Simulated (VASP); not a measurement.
# Zr (I4_1/amd) in VASP: relaxation of cell and atoms with PBE

Aim: the relaxation of cell and atoms of Zr with PBE.

Program: VASP 6.6.1. These are calculated values, not measurements. Logs are shortened: lines on timing, memory, paths and dates and some standing lists are left out, and cuts for length are marked.

### Step 1. The cell of the first run

It takes space group I4_1/amd (No. 141, tetragonal). Conventional cell: a = 5.613 Å, b = 5.613 Å, c = 3.062 Å, α = 90.00°, β = 90.00°, γ = 90.00°. Within 3.8 Å of Zr (site symmetry -4m2) lie 10 Zr at 2.91 to 3.63 Å.

### Step 2. Relaxation of cell and atoms, PBE

Input file INCAR:

```
SYSTEM = Zr
ALGO = Normal ; EDIFF = 1E-7
EDIFFG = -0.01 ; ENCUT = 500
GGA = PE ; GGA_COMPAT = .False.
IBRION = 2 ; ISIF = 3
ISMEAR = 0 ; KPAR = 8
LASPH = .True. ; LCHARG = .False.
LREAL = .False. ; LWAVE = .False.
NELM = 120 ; NELMIN = 4
NSW = 100 ; PREC = Accurate
SIGMA = 0.1
```

Input file KPOINTS:

```
k-points
0
Gamma
  20 20 20
  0 0 0
```

Input file POSCAR:

```
Zr
1.0
   -2.8067140066      2.8067140066      1.5311143010
    2.8067140066     -2.8067140066      1.5311143010
    2.8067140066      2.8067140066     -1.5311143010
Zr
2
Direct
    0.0000000000      0.0000000000      0.0000000000
    0.7500000000      0.2500000000      0.5000000000
```

Potentials or basis: VASP PAW PBE potentials, release 64 (Zr_sv).

Launch:

```console
cat potpaw_PBE.64/Zr_sv/POTCAR > POTCAR
mpirun -np 8 vasp_std > vasp.out
```

OUTCAR:

```text
SYSTEM = Zr
   EDIFF = 1E-7
   EDIFFG = -0.01
   ENCUT = 500
   GGA = PE
   IBRION = 2
   ISIF = 3
   ISMEAR = 0
   LASPH = .True.
   LREAL = .False.
   NELM = 120
   NELMIN = 4
   NSW = 100
   PREC = Accurate

 ion  position               nearest neighbor table
   1  0.000  0.000  0.000-   2 2.91   2 2.91   2 2.91   2 2.91   2 3.63   2 3.63   2 3.63   2 3.63

   2  0.750  0.250  0.500-   1 2.91   1 2.91   1 2.91   1 2.91   1 3.63   1 3.63   1 3.63   1 3.63

  LATTYP: Found a body centered tetragonal cell.
 ALAT       =     5.6134280132
 C/A-ratio  =     0.5455184595

  Lattice vectors:

 A1 = (  -2.8067140066,   2.8067140066,   1.5311143010)
 A2 = (   2.8067140066,  -2.8067140066,   1.5311143010)
 A3 = (   2.8067140066,   2.8067140066,  -1.5311143010)

Analysis of symmetry for initial positions (statically):
=====================================================================
 Subroutine PRICEL returns:
 Original cell was already a primitive cell.

 Routine SETGRP: Setting up the symmetry group for a
 body centered tetragonal supercell.

 Subroutine GETGRP returns: Found 16 space group operations
 (whereof  8 operations were pure point group operations)
 out of a pool of 16 trial point group operations.

The static configuration has the point symmetry D_2d.
 The point group associated with its full space group is D_4h.

Analysis of symmetry for dynamics (positions and initial velocities):
=====================================================================
 Subroutine PRICEL returns:
 Original cell was already a primitive cell.

 Routine SETGRP: Setting up the symmetry group for a
 body centered tetragonal supercell.

 Subroutine GETGRP returns: Found 16 space group operations
 (whereof  8 operations were pure point group operations)
 out of a pool of 16 trial point group operations.

The dynamic configuration has the point symmetry D_2d.
 The point group associated with its full space group is D_4h.

 Subroutine INISYM returns: Found 16 space group operations
 (whereof  8 operations are pure point group operations),
 and found     1 'primitive' translations

----------------------------------------------------------------------------------------

                                     Primitive cell

  volume of cell :      48.2463

  direct lattice vectors                    reciprocal lattice vectors
    -2.806714007  2.806714007  1.531114301     0.000000000  0.178144264  0.326559552
     2.806714007 -2.806714007  1.531114301     0.178144264  0.000000000  0.326559552
[... 99 lines left out ...]
   EFERMI =   0.00;   METHOD = LEGACY
   ISMEAR =     0;   SIGMA  =   0.10  broadening in eV -4-tet -1-fermi 0-gaus
   EFERMI_NEDOS =   21; number of points for ismear=-14 and -15
   IALGO  =     38    algorithm
   IMIX   =      4    mixing-type and parameters
     AMIX     =   0.40;   BMIX     =  1.00
     AMIX_MAG =   1.60;   BMIX_MAG =  1.00
  volume/ion in A,a.u.               =      24.12       162.79
  Fermi-wavevector in a.u.,A,eV,Ry     =   1.297151  2.451260 22.893180  1.682601
  Thomas-Fermi vector in A             =   2.428562
   LORBIT       =      0    0 simple, 1 ext, 2 COOP (PROOUT), +10 PAW based schemes
   GGA     = PE    functional components
   LHFCALC =     F    Hartree Fock is set to
   AEXX    =    0.0000 exact exchange contribution
   IVDW    =     0    specifies the selected vdW correction
   LEPSILON=     F    determine dielectric tensor
   LRPA    =     F    only Hartree local field effects (RPA)
 conjugate gradient relaxation of ions
 non-spin polarized calculation
 Gauss-broadening in eV      SIGMA  =   0.10
  energy-cutoff  :      500.00
  volume of cell :       48.25
 maximum number of plane-waves:      1258
   NGX = 15   NGY = 15   NGZ = 15

--------------------------------------- Ionic step        1  -------------------------------------------

 number of electron      24.0000000 magnetization

 Free energy of the ion-electron system (eV)
  ---------------------------------------------------
  ext. energy  EPLUGINS =         0.00000000
  ---------------------------------------------------
  free energy    TOTEN  =       -16.06693277 eV

  energy without entropy =      -16.05037307  energy(sigma->0) =      -16.05865292

------------------------ aborting loop because EDIFF is reached ----------------------------------------

  FORCE on cell =-STRESS in cart. coord.  units (eV):
  Direction    XX          YY          ZZ          XY          YZ          ZX
  --------------------------------------------------------------------------------------
  -------------------------------------------------------------------------------------
  Total       -0.5900759     -0.5900759     -0.3378418      0.0000000      0.0000000      0.0000000
  in kB      -19.5954168    -19.5954168    -11.2191526      0.0000000      0.0000000      0.0000000
  external PRESSURE =     -16.8033288 kB  Pullay stress =       0.0000000 kB
[... 131 lines left out ...]
--------------------------------------- Ionic step        5  -------------------------------------------

 number of electron      24.0000000 magnetization

 Free energy of the ion-electron system (eV)
  ---------------------------------------------------
  ext. energy  EPLUGINS =         0.00000000
  ---------------------------------------------------
  free energy    TOTEN  =       -16.07389321 eV

  energy without entropy =      -16.05765523  energy(sigma->0) =      -16.06577422

 E-fermi :   8.4039     XC(G=0): -10.9733

 val. band max:        8.4029259902   @ k =  -0.4500  -0.4500   0.4000
 cond. band min:       8.4050691728   @ k =  -0.2000  -0.2500   0.1000
 fundamental gap:      0.0021431826
 Fermi energy:         8.4039402892

 k-point     1 :       0.0000    0.0000    0.0000
  band No.  band energies     occupation
      1     -40.1323      2.00000
      2     -39.7973      2.00000
      3     -18.5994      2.00000
      4     -18.5994      2.00000
      5     -17.5894      2.00000
      6     -17.5727      2.00000
[... 433 lines left out ...]
      3     -18.5616      2.00000
      4     -18.3578      2.00000
      5     -18.1636      2.00000
      6     -17.9667      2.00000
[... 8 lines left out ...]
     15      11.0093      0.00000
     16      11.1311      0.00000

 [... further k-points ...]

------------------------ aborting loop because EDIFF is reached ----------------------------------------

  FORCE on cell =-STRESS in cart. coord.  units (eV):
  Direction    XX          YY          ZZ          XY          YZ          ZX
  --------------------------------------------------------------------------------------
  -------------------------------------------------------------------------------------
  Total        0.0031439      0.0031439      0.0021924      0.0000000     -0.0000000      0.0000000
  in kB        0.1067867      0.1067867      0.0744664      0.0000000     -0.0000000      0.0000000
  external PRESSURE =       0.0960133 kB  Pullay stress =       0.0000000 kB
[... 17 lines left out ...]
  FREE ENERGIE OF THE ION-ELECTRON SYSTEM (eV)
  ---------------------------------------------------
  free  energy   TOTEN  =       -16.0738932073 eV

  energy  without entropy=      -16.0576552281  energy(sigma->0) =      -16.06577422

 reached required accuracy - stopping structural energy minimisation
```

CONTCAR:

```text
Zr
   1.00000000000000
    -2.7724618220586406    2.7724618220586406    1.5341546657443179
     2.7724618220586406   -2.7724618220586406    1.5341546657443179
     2.7724618220586406    2.7724618220586406   -1.5341546657443179
  Zr
     2
Direct
     0.0000000000000000    0.0000000000000000    0.0000000000000000
     0.7500000000000000    0.2500000000000000    0.5000000000000000

  0.00000000E+00  0.00000000E+00  0.00000000E+00
  0.00000000E+00  0.00000000E+00  0.00000000E+00
```

Wall time 3.4 min (8 MPI ranks of AMD EPYC 7R13 (Zen 3), shared host); peak memory 0.5 GiB.

Results:

```yaml
Free_energy: -16.0739 eV
Relaxed_volume: 23.58 Å³/atom
Relaxed_cell: a = 4.210 Å, b = 4.210 Å, c = 4.210 Å, α = 97.63°, β = 97.63°, γ = 137.26°
Space_group_after_relaxing_to_0.1_Å: I4_1/amd (No. 141)
Energy_gained_by_relaxing: 3.5 meV/atom
Ionic_steps: 5
Pressure_after_relaxing: 0.0 GPa
Band_gap_on_the_k_mesh: zero (bands 12 and 13 overlap by 1.10 eV)
```

The path:
```tsv
step	energy change (eV)	largest force (eV/Å)	pressure (GPa)	volume (Å³)
1	0.0000	0.0000	-1.68	48.25
2	-0.0041	0.0000	1.17	46.50
3	-0.0062	0.0000	0.07	47.14
4	-0.0067	0.0000	0.04	47.15
5	-0.0070	0.0000	0.01	47.17
```

Final structure:
```xyz
2
Lattice="-2.7725 2.7725 1.5342 2.7725 -2.7725 1.5342 2.7725 2.7725 -1.5342" Properties=species:S:1:pos:R:3 pbc="T T T"
Zr    0.0000    0.0000    0.0000
Zr    0.0000    2.7725    0.7671
```

Levels at points of the mesh, in eV from the Fermi level:
```csv
k point,band 10,band 11,band 12,band 13,band 14,band 15
"(0.00, 0.00, 0.00)",-2.86,-1.11,-0.69,0.16,3.22,3.22
"(0.50, 0.00, 0.00)",-2.12,-0.88,-0.18,1.34,1.52,1.79
"(0.50, 0.50, 0.00)",-2.51,-0.47,-0.47,0.81,0.81,2.31
"(0.50, 0.50, 0.50)",-2.14,0.13,0.13,0.85,0.85,2.85
```
